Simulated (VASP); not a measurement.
Runs of VASP 6.6.1 on C. The structure is that of space group I4/mmm (No. 139), or close to it. The cells are those of the table. 

```tsv
cell	gap on the mesh (eV)	pressure (GPa)	largest force (eV/Å)
a = 4.135 Å, angles 111.1, 111.1, 106.2°, 8 atoms	(a)	(b)	1.31
a = 4.113 Å, angles 110.7, 110.7, 107.0°, 8 atoms	2.32	18.6	1.09
a = 4.176 Å, angles 108.3, 108.3, 111.9°, 8 atoms	2.46	1.6	1.02
a = 4.176 Å, angles 110.7, 110.7, 107.0°, 8 atoms	2.31	1.6	0.86
a = 4.218 Å, angles 107.9, 107.9, 112.7°, 8 atoms	2.19	(c)	1.24
```

Alike in all rows: task single point; level LDA; potentials or basis VASP PAW LDA potentials, release 64 (C_h); no spin polarisation; k mesh 8 × 8 × 8; cutoff (eV) 1300; smearing gaussian 0.05 eV.

Problem. Fill in the values left out.

Solution. (a) 1.99; (b) 13.3; (c) -7.5.

Caveats: forces of over 1 eV/Å act on the atoms, so gaps and moduli don't describe the material at rest (at least some runs); the stress differs along the axes, from -11 to 25 GPa (at least some runs); the stress differs along the axes, from -1 to 28 GPa (at least some runs); the stress differs along the axes, from -8 to 21 GPa (at least some runs); the stress differs along the axes, from -15 to 10 GPa (at least some runs); the stress differs along the axes, from -19 to 16 GPa (at least some runs).

A k mesh can miss the band edges.

Time and hardware: 5 timed runs behind this (LDA single point; inputs of 8 atoms) took 2.2 to 6.5 min of wall time each (median 4 min), on one MPI rank of various AMD EPYC and Intel Xeon processors. Launch command: `mpirun -np 1 vasp_std > vasp.out`. The hosts were shared with other jobs.
